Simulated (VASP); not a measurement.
# Os: single point with r2SCAN

Crystal: Os.

```
Os
1.0
     0.00000    1.92204    1.92204
     1.92204    0.00000    1.92204
     1.92204    1.92204    0.00000
Os
1
Cartesian
  0.0000 0.0000 0.0000
```

This isn't the form of Os at room conditions, which is hcp.

| Property | Result |
| --- | --- |
| Program | VASP 6.6.1 |
| Task | single point |
| Functional | r2SCAN |
| Potentials or basis | VASP PAW PBE potentials, release 64 (Os) |
| Cutoff | 660 eV |
| k mesh | 8 × 8 × 8 |
| Occupations | gaussian, width 0.1 eV |
| Spin | no spin polarisation |
| Dipole correction | no |
| Further INCAR settings | ALGO = Normal; EDIFF = 1e-06; NBANDS = 10 |

| Item | Value |
| --- | --- |
| Pressure | -2.9 GPa |
| Band gap on the k mesh | zero (bands 4 and 5 overlap by 3.38 eV) |

Levels at points of the mesh, in eV from the Fermi level:
```tsv
k point	band 1	band 2	band 3	band 4	band 5	band 6	band 7	band 8	band 9
(0.00, 0.00, 0.00)	-10.96	-2.84	-2.84	-2.84	0.25	0.25	15.17	21.24	21.24
(0.50, 0.00, 0.00)	-7.70	-3.01	-3.01	-0.03	2.70	2.70	9.51	14.73	21.49
(0.50, 0.50, 0.00)	-7.56	-6.84	2.60	2.64	3.40	3.40	12.94	13.02	13.02
```

It took 21 s on 1 thread of Intel Xeon 8481C, with other jobs on the host, peak memory 0.14 GiB.

Caveat: the PAW data sets were made with another functional, which shifts forces and pressure a little; spin-orbit coupling is left out, which moves the levels of the heavy elements.
